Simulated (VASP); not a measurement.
Wanted: the native input for a VASP 6.6.1 run.

```
Task                   : single point
Functional             : r2SCAN
Potentials or basis    : VASP PAW PBE potentials, release 64 (Br)
Cutoff                 : 550 eV
k mesh                 : 9 × 9 × 9
Occupations            : fermi-dirac, width 0.02 eV
Spin                   : no spin polarisation
Dipole correction      : no
Further INCAR settings : ALGO = Normal; EDIFF = 1e-06; NBANDS = 10
```

The system is Br.

```
Br
1.0
     0.00000    2.35040    2.35040
     2.35040    0.00000    2.35040
     2.35040    2.35040    0.00000
Br
1
Direct
  0.00000 0.00000 0.00000
```

The input as run:

POSCAR

```
Br
1.0
    0.0000000000      2.3503977892      2.3503977892
    2.3503977892      0.0000000000      2.3503977892
    2.3503977892      2.3503977892      0.0000000000
Br
1
Direct
    0.0000000000      0.0000000000      0.0000000000
```

INCAR.step1

```
SYSTEM = Br
  PREC = Accurate
  ENCUT = 550
  ISMEAR = -1
  SIGMA = 0.02
  LREAL = .FALSE.
  LASPH = .TRUE.
  NELM = 120
  NBANDS = 10
  GGA = PE
  ALGO = Normal
  EDIFF = 1E-5
  LWAVE = .TRUE.
  LCHARG = .FALSE.
  GGA_COMPAT = .FALSE.
```

INCAR.step2

```
SYSTEM = Br
  PREC = Accurate
  ENCUT = 550
  EDIFF = 1E-6
  ISMEAR = -1
  SIGMA = 0.02
  LREAL = .FALSE.
  LASPH = .TRUE.
  NELM = 120
  ALGO = Normal
  ISIF = 2
  LWAVE = .FALSE.
  LCHARG = .FALSE.
  METAGGA = R2SCAN
  LMIXTAU = .TRUE.
  NBANDS = 10
  ISTART = 1
  GGA_COMPAT = .FALSE.
```

KPOINTS

```
Automatic mesh
0
G
  9 9 9
  0 0 0
```

Potentials or basis: VASP PAW PBE potentials, release 64 (Br).

Command:

```bash
$ cat potpaw_PBE.64/Br/POTCAR > POTCAR
$ cp INCAR.step1 INCAR
$ mpirun -np 1 vasp_std > vasp.out
$ cp INCAR.step2 INCAR
$ mpirun -np 1 vasp_std > vasp.out
```

Results of the run:

```json
{"Pressure": "0.0 GPa", "Band gap on the k mesh": "zero (an odd number of electrons rules out a gap without spin polarisation)"}
```

Caveat: the PAW data sets were made with another functional, which shifts forces and pressure a little; an odd number of electrons without spin polarisation forces a metal; a magnetic or distorted state may lie lower.

It took 51 s on 1 thread of Intel Xeon 8481C (shared host), peak memory 0.16 GiB.
